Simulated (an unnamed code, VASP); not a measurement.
## Two plane-wave programs on ZrGe

POSCAR

```
ZrGe
1.0
    0.0000000000      2.6910670000      2.6910670000
    2.6910670000      0.0000000000      2.6910670000
    2.6910670000      2.6910670000      0.0000000000
Ge Zr
1 1
Direct
    0.0000000000      0.0000000000      0.0000000000
    0.5000000000      0.5000000000      0.5000000000
```

INCAR.step1

```
  PREC = Accurate
  ENCUT = 550
  ISMEAR = -1
  SIGMA = 0.1
  LREAL = F
  LASPH = T
  NELM = 120
  NBANDS = 20
  GGA = PE
  ALGO = Normal
  EDIFF = 1E-5
  LWAVE = T
  LCHARG = F
  GGA_COMPAT = F
```

Contents of INCAR.step2:

```
  PREC = Accurate
  ENCUT = 550
  EDIFF = 1E-6
  ISMEAR = -1
  SIGMA = 0.1
  LREAL = F
  LASPH = T
  NELM = 120
  ALGO = Normal
  ISIF = 2
  LWAVE = F
  LCHARG = F
  METAGGA = R2SCAN
  LMIXTAU = T
  NBANDS = 20
  ISTART = 1
  GGA_COMPAT = F
```

The input KPOINTS:

```
Automatic mesh
0
Gamma
  11 11 11
```

Input for the unnamed code:

```yaml
crystal:
  lattice:
    - [0.0, 2.691067, 2.691067]
    - [2.691067, 0.0, 2.691067]
    - [2.691067, 2.691067, 0.0]
  atoms:
    - { symbol: Ge, position: [0.0, 0.0, 0.0] }
    - { symbol: Zr, position: [0.5, 0.5, 0.5] }
  symmetry: { tolerance: 0.0003 }
kpoints:
  mp_grid: { grid: [11, 11, 11], shift: [0, 0, 0] }
  band_path:
    path:
      - [0.0, 0.0, 0.0]
      - [0.5, 0.0, 0.5]
      - [0.625, 0.25, 0.625]
      - [0.375, 0.375, 0.75]
      - [0.0, 0.0, 0.0]
      - [0.5, 0.5, 0.5]
      - [0.5, 0.25, 0.75]
      - [0.5, 0.0, 0.5]
    npoints: 8
magnetization:
  spin_polarized: false
scf:
  occupations: { method: fermi_dirac }
  lower_state_search: "off"
  max_iter: 200
hamiltonian:
  pseudopotentials: { kind: paw }
  xc: r2scan
basis:
  ecutwfc: 500
  fft_grid_basis: typed
output:
  forces: true
  stress: true
  eigenvalues: true
  bader: true
  populations: true
  elf: true
  write_potential: true
  volumetric_format: npy
  dos:
    e_range: [-12, 8]
    de: 0.05
    projected: { site_lists: { Ge: [Ge], Zr: [Zr] } }
checkpoint:
  read: saved_state
```

Alike in both runs: task single point; functional r2SCAN; k mesh 11 × 11 × 11; no spin polarisation.

|  | VASP | unnamed code |
| --- | --- | --- |
| version | VASP 6.6.1 | unnamed code |
| potentials or method | VASP PAW PBE potentials, release 64 (Ge_d, Zr_sv) | PAW plane waves |
| plane-wave cutoff (eV) | 550 | 500 |
| occupations | fermi-dirac, width 0.1 eV | fermi-dirac |
| valence electrons in the cell | 26 | 26 |

|  | VASP | unnamed code | unnamed code less VASP |
| --- | --- | --- | --- |
| pressure (GPa) | 6.3 | 6.3 | +0.02 |

VASP's potentials were made for PBE, not for r2SCAN.
